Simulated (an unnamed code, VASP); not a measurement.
**GaP in VASP and in the unnamed code**

```
Ga P
1.0
    -0.02725    2.72525    2.72525
     2.72525   -0.02725    2.72525
     2.69800    2.69800    0.00000
Ga P
1 1
Direct
  0.00000 0.00000 0.00000
  0.75000 0.75000 0.75000
```

Change from the starting cell: strain -0.0200 x Voigt [0, 0, 0, 0, 0, 1], atoms carried along.

Alike in both runs: task single point; functional r2SCAN; k mesh 8 × 8 × 8; occupations gaussian, width 0.05 eV; no spin polarisation.

```csv
,VASP,unnamed code
version,VASP 6.6.1,unnamed code
potentials or method,"VASP PAW PBE potentials, release 64 (Ga_d, P)","scalar-relativistic, plane waves, PAW"
plane-wave cutoff (eV),520,500
valence electrons in the cell,18,18
```

```tsv
	VASP	unnamed code	unnamed code less VASP
gap on the k mesh at the Fermi level (eV)	1.81	1.81	-0.005
least direct gap on the mesh (eV)	2.29	2.31	+0.022
pressure (GPa)	0.0	0.1	+0.07
traceless stress, the component that is largest in VASP (GPa)	1.90	1.89	-0.009
rms of the force components (eV/Å)	0.086	0.086	0.0000
```

VASP's potentials were made for PBE, not for r2SCAN. Atom by atom the forces differ by 0.000 eV/Å (rms over components).

Cost of the runs:

|  | VASP | unnamed code |
| --- | --- | --- |
| wall time | not given | 11 s |
| run on | 1 core | 1 thread |
| processor | Intel Xeon 6975P-C (Granite Rapids) | Arm Neoverse V2 |
| launch command | `mpirun -np 1 vasp_std > vasp.out` | `dft run input.yaml --threads 1 --pin off --max-ram 2560MiB --backend cpu --events-out ev --progress --plain --runs-dir out` |

Each time is that of a single run on a shared host, so it is rough. A run may also have computed things that aren't shown. The unnamed code was a development build.
